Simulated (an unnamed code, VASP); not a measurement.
Cd2HgTe3 in VASP and in the unnamed code

The input INCAR:

```
SYSTEM = Cd2HgTe3
PREC = Accurate
ENCUT = 600
EDIFF = 1E-6
ISMEAR = 0
SIGMA = 0.1
LREAL = .FALSE.
LASPH = .TRUE.
NELM = 80
ALGO = Normal
ISIF = 3
LWAVE = .FALSE.
LCHARG = .FALSE.
GGA = PE
IBRION = 2
NSW = 90
EDIFFG = -0.04
```

KPOINTS

```
regular mesh
0
G
  6 6 2
  0 0 0
```

The input POSCAR:

```
Cd2HgTe3
1.0
    4.3839746200      0.0000000000      0.0000000000
   -2.1919873100      3.7966333900      0.0000000000
    0.0000000000      0.0000000000     10.7385008600
Cd Hg Te
2 1 3
Direct
    0.0000000000      0.0000000000      0.0000000000
    0.6666666700      0.3333333300      0.3333333300
    0.3333333300      0.6666666700      0.6666666700
    0.0000000000      0.0000000000      0.7500000000
    0.3333333300      0.6666666700      0.4166666700
    0.6666666700      0.3333333300      0.0833333300
```

Input for the unnamed code:

```yaml
crystal:
  lattice:
    - [4.38397462, 0.0, 0.0]
    - [-2.19198731, 3.79663339, 0.0]
    - [0.0, 0.0, 10.73850086]
  atoms:
    - { symbol: Cd, position: [0.0, 0.0, 0.0] }
    - { symbol: Cd, position: [0.66666667, 0.33333333, 0.33333333] }
    - { symbol: Hg, position: [0.33333333, 0.66666667, 0.66666667] }
    - { symbol: Te, position: [0.0, 0.0, 0.75] }
    - { symbol: Te, position: [0.33333333, 0.66666667, 0.41666667] }
    - { symbol: Te, position: [0.66666667, 0.33333333, 0.08333333] }
basis:
  ecutwfc: 420
kpoints:
  mp_grid: { grid: [6, 6, 2] }
hamiltonian:
  xc: pbe
scf:
  occupations: { method: gaussian, width: 0.1 }
  lower_state_search: "off"
output:
  forces: true
  stress: true
  eigenvalues: true
relax:
  adjacent_minimum: "off"
  f_tol: 0.04
  max_steps: 70
  cell: { stress_tol: 0.4 }
```

Alike in both runs: task relaxation of cell and atoms; functional PBE; k mesh 6 × 6 × 2; occupations gaussian, width 0.1 eV; no spin polarisation.

```csv
,VASP,unnamed code
version,VASP 6.6.1,unnamed code
potentials or method,"VASP PAW PBE potentials, release 64 (Cd, Hg, Te), cutoff 600 eV","scalar-relativistic, plane waves, PAW"
valence electrons in the cell,54,108
```

|  | VASP | unnamed code | unnamed code less VASP |
| --- | --- | --- | --- |
| gap on the k mesh at the Fermi level, each at its own relaxed structure (eV) | none | none | - |
| relaxed volume (Å³/atom) | 36.44 | 36.38 | -0.057 |
| relaxed length of the cell vector where the two differ most in proportion (Å) | 11.480 | 11.463 | -0.0173 |

A gap of «none» marks a metal or a gap that the smearing closes. VASP's potentials hold 54 valence electrons a cell and the unnamed code's 108, so a difference there can come from the potentials and not from the codes.

Neither program's run includes spin-orbit coupling. Noted on VASP's run: the volume moved by over 15 %.

Time and hardware:

|  | VASP | unnamed code |
| --- | --- | --- |
| wall time | not given | 73 s |
| run on | 1 core | 1 thread |
| processor | Intel Xeon Platinum 8488C (Sapphire Rapids) | Arm Neoverse V2 |
| launch command | `mpirun -np 1 vasp_std > vasp.out` | `dft run input.yaml --threads 1 --pin off --max-ram 2560MiB --backend cpu --events-out ev --progress --plain --runs-dir out` |

Each time is that of a single run on a host shared with other jobs, which can slow it. The unnamed code's time covers its whole relaxation, of 5 steps. The unnamed code was a development build. These times show the scale of the cost.
